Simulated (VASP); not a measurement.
# ZnO (P6_3mc) in VASP: further runs

ZnO is run at these levels: PBE; tasks: relaxation of cell and atoms.

All numbers are computed with VASP 6.6.1; they aren't measurements. Logs are shortened: lines on timing, memory, paths and dates and some standing lists are left out, and cuts for length are marked.

## 1. The cell of the first run

The structure is hexagonal, space group P6_3mc (No. 186). The conventional cell has a = 3.250 Å, b = 3.250 Å, c = 5.207 Å, α = 90.00°, β = 90.00°, γ = 120.00°. Zn (site symmetry 3m) has 4 O at 1.97 to 1.99 Å within 2.6 Å. Within 2.6 Å of O (site symmetry 3m) lie 4 Zn at 1.97 to 1.99 Å.

## 2. Relaxation of cell and atoms, PBE

Input file INCAR:

```
SYSTEM = ZnO
  PREC = Accurate
  ENCUT = 600
  EDIFF = 1E-7
  ISMEAR = 0
  SIGMA = 0.01
  LREAL = .False.
  LASPH = .True.
  NELM = 120
  ALGO = Normal
  ISIF = 3
  LWAVE = .False.
  LCHARG = .False.
  GGA = PE
  IBRION = 2
  NSW = 80
  EDIFFG = -0.01
  GGA_COMPAT = .False.
  NELMIN = 4
```

Input file KPOINTS:

```
regular mesh
0
Gamma
  6 6 4
  0 0 0
```

Input file POSCAR:

```
ZnO
1.0
    1.6250000000     -2.8145825623      0.0000000000
    1.6250000000      2.8145825623      0.0000000000
    0.0000000000      0.0000000000      5.2070000000
Zn O
2 2
Direct
    0.3333333333      0.6666666667      0.0000000000
    0.6666666667      0.3333333333      0.5000000000
    0.3333333333      0.6666666667      0.3820000000
    0.6666666667      0.3333333333      0.8820000000
```

Potentials or basis: VASP PAW PBE potentials, release 64 (Zn, O).

Started as:

```bash
$ cat potpaw_PBE.64/Zn/POTCAR potpaw_PBE.64/O/POTCAR > POTCAR
$ mpirun -np 1 vasp_std > vasp.out
```

OUTCAR:

```text
SYSTEM = ZnO
   PREC = Accurate
   ENCUT = 600
   EDIFF = 1E-7
   ISMEAR = 0
   LREAL = .False.
   LASPH = .True.
   NELM = 120
   ISIF = 3
   GGA = PE
   IBRION = 2
   NSW = 80
   EDIFFG = -0.01
   NELMIN = 4

 ion  position               nearest neighbor table
   1  0.333  0.667  0.000-   4 1.97   4 1.97   4 1.97   3 1.99
   2  0.667  0.333  0.500-   3 1.97   3 1.97   3 1.97   4 1.99
   3  0.333  0.667  0.382-   2 1.97   2 1.97   2 1.97   1 1.99
   4  0.667  0.333  0.882-   1 1.97   1 1.97   1 1.97   2 1.99

  LATTYP: Found a hexagonal cell.
 ALAT       =     3.2500000000
 C/A-ratio  =     1.6021538462

  Lattice vectors:

 A1 = (   1.6250000000,  -2.8145825623,   0.0000000000)
 A2 = (   1.6250000000,   2.8145825623,   0.0000000000)
 A3 = (   0.0000000000,   0.0000000000,   5.2070000000)

Analysis of symmetry for initial positions (statically):
=====================================================================
 Subroutine PRICEL returns:
 Original cell was already a primitive cell.

 Routine SETGRP: Setting up the symmetry group for a
 hexagonal supercell.

 Subroutine GETGRP returns: Found 12 space group operations
 (whereof  6 operations were pure point group operations)
 out of a pool of 24 trial point group operations.

The static configuration has the point symmetry C_3v.
 The point group associated with its full space group is C_6v.

Analysis of symmetry for dynamics (positions and initial velocities):
=====================================================================
 Subroutine PRICEL returns:
 Original cell was already a primitive cell.

 Routine SETGRP: Setting up the symmetry group for a
 hexagonal supercell.

 Subroutine GETGRP returns: Found 12 space group operations
 (whereof  6 operations were pure point group operations)
 out of a pool of 24 trial point group operations.

The dynamic configuration has the point symmetry C_3v.
 The point group associated with its full space group is C_6v.

 Subroutine INISYM returns: Found 12 space group operations
 (whereof  6 operations are pure point group operations),
 and found     1 'primitive' translations

----------------------------------------------------------------------------------------

                                     Primitive cell

  volume of cell :      47.6305

  direct lattice vectors                    reciprocal lattice vectors
     1.625000000 -2.814582562  0.000000000     0.307692308 -0.177646237  0.000000000
     1.625000000  2.814582562  0.000000000     0.307692308  0.177646237  0.000000000
     0.000000000  0.000000000  5.207000000     0.000000000  0.000000000  0.192049165

  length of vectors
     3.250000000  3.250000000  5.207000000     0.355292473  0.355292473  0.192049165

  position of ions in fractional coordinates (direct lattice)
     0.333333333  0.666666667  0.000000000
     0.666666667  0.333333333  0.500000000
     0.333333333  0.666666667  0.382000000
     0.666666667  0.333333333  0.882000000

  ion indices of the primitive-cell ions
   primitive index   ion index
                 1           1
                 2           2
                 3           3
                 4           4

----------------------------------------------------------------------------------------

 KPOINTS: regular mesh

Automatic generation of k-mesh.
 Grid dimensions read from file:
 generate k-points for:    6    6    4

 Generating k-lattice:

  Cartesian coordinates                     Fractional coordinates (reciprocal lattice)
     0.051282051 -0.029607706  0.000000000     0.166666667  0.000000000  0.000000000
     0.051282051  0.029607706  0.000000000     0.000000000  0.166666667  0.000000000
     0.000000000  0.000000000  0.048012291     0.000000000  0.000000000  0.250000000

  Length of vectors
     0.059215412  0.059215412  0.048012291

  Shift w.r.t. Gamma in fractional coordinates (k-lattice)
     0.000000000  0.000000000  0.000000000

 Subroutine IBZKPT returns following result:
 ===========================================

 Found     21 irreducible k-points:

 Following reciprocal coordinates:
            Coordinates               Weight
  0.000000  0.000000  0.000000      1.000000
  0.166667  0.000000  0.000000      6.000000
  0.333333  0.000000  0.000000      6.000000
  0.500000  0.000000  0.000000      3.000000
  0.166667  0.166667  0.000000      6.000000
  0.333333  0.166667  0.000000     12.000000
[... 13 lines left out ...]
  0.333333  0.166667  0.500000     12.000000
  0.333333  0.333333  0.500000      2.000000
   k-points           NKPTS =     21   k-points in BZ     NKDIM =     21   number of bands    NBANDS=     22
   number of dos      NEDOS =    301   number of ions     NIONS =      4
   total plane-waves  NPLWV =  32928
   dimension x,y,z NGX =    28 NGY =   28 NGZ =   42
   dimension x,y,z NGXF=    56 NGYF=   56 NGZF=   84
   ions per type =               2   2
   NGX,Y,Z   is equivalent  to a cutoff of  14.32, 14.32, 13.41 a.u.
   NGXF,Y,Z  is equivalent  to a cutoff of  28.65, 28.65, 26.82 a.u.
 SYSTEM =  ZnO
   PREC   = accura    normal or accurate (medium, high low for compatibility)
   ISTART =      0    job   : 0-new  1-cont  2-samecut
   ICHARG =      2    charge: 1-file 2-atom 10-const
   ISPIN  =      1    spin polarized calculation?
   LNONCOLLINEAR =      F non collinear calculations
   LSORBIT =      F    spin-orbit coupling
   LASPH  =      T    aspherical Exc in radial PAW
   ENCUT  =  600.0 eV  44.10 Ry    6.64 a.u.   6.49  6.49 10.40*2*pi/ulx,y,z
   NELM   =    120;   NELMIN=  4; NELMDL= -5     # of ELM steps
   EDIFF  = 0.1E-06   stopping-criterion for ELM
   LREAL  =      F    real-space projection
   EDIFFG = -.1E-01   stopping-criterion for IOM
   NSW    =     80    number of steps for IOM
   IBRION =      2    ionic relax: 0-MD 1-quasi-New 2-CG
   NFREE  =      1    steps in history (QN), initial steepest desc. (CG)
   ISIF   =      3    stress and relaxation
   ISYM   =      2    0-nonsym 1-usesym 2-fastsym
   POTIM  = 0.5000    time-step for ionic-motion
   TEBEG  =    0.0;   TEEND  =   0.0 temperature during run
   PSTRESS=    0.0 pullay stress
   NELECT =      36.0000    total number of electrons
   NUPDOWN=      -1.0000    fix difference up-down
   EMIN   =  10.00;   EMAX   =-10.00  energy-range for DOS
   EFERMI =   0.00;   METHOD = LEGACY
   ISMEAR =     0;   SIGMA  =   0.01  broadening in eV -4-tet -1-fermi 0-gaus
   EFERMI_NEDOS =   21; number of points for ismear=-14 and -15
   IALGO  =     38    algorithm
   IMIX   =      4    mixing-type and parameters
     AMIX     =   0.40;   BMIX     =  1.00
     AMIX_MAG =   1.60;   BMIX_MAG =  1.00
  volume/ion in A,a.u.               =      11.91        80.36
  Fermi-wavevector in a.u.,A,eV,Ry     =   1.491239  2.818034 30.256565  2.223795
  Thomas-Fermi vector in A             =   2.603920
   LORBIT       =      0    0 simple, 1 ext, 2 COOP (PROOUT), +10 PAW based schemes
   GGA     = PE    functional components
   LHFCALC =     F    Hartree Fock is set to
   AEXX    =    0.0000 exact exchange contribution
   IVDW    =     0    specifies the selected vdW correction
   LEPSILON=     F    determine dielectric tensor
   LRPA    =     F    only Hartree local field effects (RPA)
 conjugate gradient relaxation of ions
 non-spin polarized calculation
 Gauss-broadening in eV      SIGMA  =   0.01
  energy-cutoff  :      600.00
  volume of cell :       47.63
 maximum number of plane-waves:      1616
 NGX is ok and might be reduce to    28

--------------------------------------- Ionic step        1  -------------------------------------------

 number of electron      36.0000007 magnetization

 Free energy of the ion-electron system (eV)
  ---------------------------------------------------
  ext. energy  EPLUGINS =         0.00000000
  ---------------------------------------------------
  free energy    TOTEN  =       -17.82582831 eV

  energy without entropy =      -17.82582831  energy(sigma->0) =      -17.82582831

------------------------ aborting loop because EDIFF is reached ----------------------------------------

  FORCE on cell =-STRESS in cart. coord.  units (eV):
  Direction    XX          YY          ZZ          XY          YZ          ZX
  --------------------------------------------------------------------------------------
  -------------------------------------------------------------------------------------
  Total        1.6708092      1.6708092      1.7270929      0.0000000      0.0000000      0.0000000
  in kB       56.2020941     56.2020941     58.0953460      0.0000000      0.0000000      0.0000000
  external PRESSURE =      56.8331781 kB  Pullay stress =       0.0000000 kB

 VOLUME and BASIS-vectors are now :
 -----------------------------------------------------------------------------
  energy-cutoff  :      600.00
  volume of cell :       47.63
      direct lattice vectors                 reciprocal lattice vectors
     1.625000000 -2.814582562  0.000000000     0.307692308 -0.177646237  0.000000000
     1.625000000  2.814582562  0.000000000     0.307692308  0.177646237  0.000000000
     0.000000000  0.000000000  5.207000000     0.000000000  0.000000000  0.192049165
[... 267 lines left out ...]
 POSITION                                       TOTAL-FORCE (eV/Angst)
 -----------------------------------------------------------------------------------
      1.64288      0.94852      0.00818        -0.000000      0.000000     -0.009145
      1.64288     -0.94852      2.65832         0.000000      0.000000     -0.009145
      1.64288      0.94852      2.01653        -0.000000     -0.000000      0.009145
      1.64288     -0.94852      4.66668        -0.000000     -0.000000      0.009145
 -----------------------------------------------------------------------------------
    total drift:                               -0.000000      0.000000     -0.001899

  FREE ENERGIE OF THE ION-ELECTRON SYSTEM (eV)
  ---------------------------------------------------
  free  energy   TOTEN  =       -17.8597144157 eV

  energy  without entropy=      -17.8597144157  energy(sigma->0) =      -17.85971442

--------------------------------------- Ionic step        9  -------------------------------------------

 number of electron      36.0000012 magnetization

 Free energy of the ion-electron system (eV)
  ---------------------------------------------------
  ext. energy  EPLUGINS =         0.00000000
  ---------------------------------------------------
  free energy    TOTEN  =       -17.85973859 eV

  energy without entropy =      -17.85973859  energy(sigma->0) =      -17.85973859

 E-fermi :   0.9045     XC(G=0): -10.6946

 val. band max:        0.8468023933   @ k =   0.0000   0.0000   0.0000
 cond. band min:       1.5659705991   @ k =   0.0000   0.0000   0.0000
 fundamental gap:      0.7191682058
 Fermi energy:         0.9045135678

 k-point     1 :       0.0000    0.0000    0.0000
  band No.  band energies     occupation
      1     -16.9278      2.00000
      2     -16.2682      2.00000
      3      -4.6658      2.00000
      4      -4.6658      2.00000
      5      -4.6262      2.00000
      6      -4.4930      2.00000
[... 14 lines left out ...]
     21       8.9023      0.00000
     22      13.5418      0.00000
[... 520 lines left out ...]
 POSITION                                       TOTAL-FORCE (eV/Angst)
 -----------------------------------------------------------------------------------
      1.64306      0.94862      0.00749        -0.000000     -0.000000      0.000563
      1.64306     -0.94862      2.65851         0.000000     -0.000000      0.000563
      1.64306      0.94862      2.01789         0.000000      0.000000     -0.000563
      1.64306     -0.94862      4.66891        -0.000000      0.000000     -0.000563
 -----------------------------------------------------------------------------------
    total drift:                                0.000000      0.000000     -0.001841

  FREE ENERGIE OF THE ION-ELECTRON SYSTEM (eV)
  ---------------------------------------------------
  free  energy   TOTEN  =       -17.8597385919 eV

  energy  without entropy=      -17.8597385919  energy(sigma->0) =      -17.85973859

 reached required accuracy - stopping structural energy minimisation
```

Wall time 3.1 min (1 thread of Intel Xeon 8481C, shared host); peak memory 0.19 GiB.

Results:

| Item | Value |
| --- | --- |
| Free energy | -17.8597 eV |
| Relaxed volume | 12.40 Å³/atom |
| Relaxed cell | a = 3.286 Å, b = 3.286 Å, c = 5.302 Å, α = 90.00°, β = 90.00°, γ = 120.00° |
| Space group after relaxing (to 0.1 Å) | P6_3mc (No. 186) |
| Energy gained by relaxing | 8.5 meV/atom |
| Ionic steps | 9 |
| Pressure after relaxing | 0.0 GPa |
| Band gap on the k mesh | 0.72 eV |

Step by step:
| step | energy change (eV) | largest force (eV/Å) | pressure (GPa) | volume (Å³) |
| --- | --- | --- | --- | --- |
| 1 | 0.0000 | 0.0329 | 5.68 | 47.63 |
| 2 | -0.0253 | 0.0199 | -2.48 | 50.60 |
| 3 | -0.0333 | 0.0237 | 0.03 | 49.58 |
| 4 | -0.0333 | 0.0235 | -0.10 | 49.62 |
| 5 | -0.0335 | 0.0221 | -0.07 | 49.62 |
| 6 | -0.0338 | 0.0175 | -0.08 | 49.63 |
| 7 | -0.0338 | 0.0164 | -0.08 | 49.63 |
| 8 | -0.0339 | 0.0091 | 0.08 | 49.56 |
| 9 | -0.0339 | 0.0006 | 0.01 | 49.58 |

Final structure:
```
Zn O
1.0
     1.64306   -2.84586    0.00000
     1.64306    2.84586    0.00000
     0.00000    0.00000    5.30205
Zn O
2 2
Direct
  0.33333 0.66667 0.00141
  0.66667 0.33333 0.50141
  0.33333 0.66667 0.38059
  0.66667 0.33333 0.88059
```

Caveat: semilocal functionals underestimate gaps, and a narrow one can read as zero.

## 3. Relaxation of cell and atoms, PBE

Input file INCAR:

```
PREC = Accurate ; ENCUT = 600
EDIFF = 1E-7 ; ISMEAR = 0
SIGMA = 0.01 ; LREAL = False
LASPH = True ; NELM = 120
ALGO = Normal ; ISIF = 3
LWAVE = False ; LCHARG = False
GGA = PE ; IBRION = 2
NSW = 80 ; EDIFFG = -0.01
GGA_COMPAT = False ; NELMIN = 4
```

Input file KPOINTS:

```
Automatic mesh
0
Gamma
  6 6 4
```

POSCAR is that of step 2.

Potentials or basis: VASP PAW PBE potentials, release 64 (Zn, O).

Started as:

```bash
$ cat potpaw_PBE.64/Zn/POTCAR potpaw_PBE.64/O/POTCAR > POTCAR
$ mpirun -np 1 vasp_std > vasp.out
```

Wall time 2.7 min (1 thread of Intel Xeon 8481C, shared host); peak memory 0.19 GiB.

Results (log left out):

- Free energy: -17.8597 eV
- Relaxed volume: 12.40 Å³/atom
- Relaxed cell: a = 3.286 Å, b = 3.286 Å, c = 5.302 Å, α = 90.00°, β = 90.00°, γ = 120.00°
- Space group after relaxing (to 0.1 Å): P6_3mc (No. 186)
- Energy gained by relaxing: 8.5 meV/atom
- Ionic steps: 9
- Pressure after relaxing: 0.0 GPa
- Band gap on the k mesh: 0.72 eV

Step by step:
| step | energy change (eV) | largest force (eV/Å) | pressure (GPa) | volume (Å³) |
| --- | --- | --- | --- | --- |
| 1 | 0.0000 | 0.0329 | 5.68 | 47.63 |
| 2 | -0.0253 | 0.0199 | -2.48 | 50.60 |
| 3 | -0.0333 | 0.0237 | 0.03 | 49.58 |
| 4 | -0.0333 | 0.0235 | -0.10 | 49.62 |
| 5 | -0.0335 | 0.0221 | -0.07 | 49.62 |
| 6 | -0.0338 | 0.0175 | -0.08 | 49.63 |
| 7 | -0.0338 | 0.0164 | -0.08 | 49.63 |
| 8 | -0.0339 | 0.0091 | 0.08 | 49.56 |
| 9 | -0.0339 | 0.0006 | 0.01 | 49.58 |

Final structure:
```
Zn O
1.0
     1.64306   -2.84586    0.00000
     1.64306    2.84586    0.00000
     0.00000    0.00000    5.30205
Zn O
2 2
Direct
  0.33333 0.66667 0.00141
  0.66667 0.33333 0.50141
  0.33333 0.66667 0.38059
  0.66667 0.33333 0.88059
```

Levels at points of the mesh, in eV from the valence-band top:
```tsv
k point	band 15	band 16	band 17	band 18	band 19	band 20	band 21	band 22
(0.00, 0.00, 0.00)	-0.75	-0.08	0.00	0.00	0.72	5.07	8.06	12.70
(0.50, 0.00, 0.00)	-2.71	-2.13	-1.22	-0.79	5.60	6.81	7.52	8.22
(0.00, 0.00, 0.50)	-0.37	-0.37	-0.37	-0.37	3.35	3.35	9.89	9.89
(0.50, 0.00, 0.50)	-1.42	-1.42	-1.31	-1.31	5.63	5.63	8.19	8.19
```

Caveat: semilocal functionals underestimate gaps, and a narrow one can read as zero.
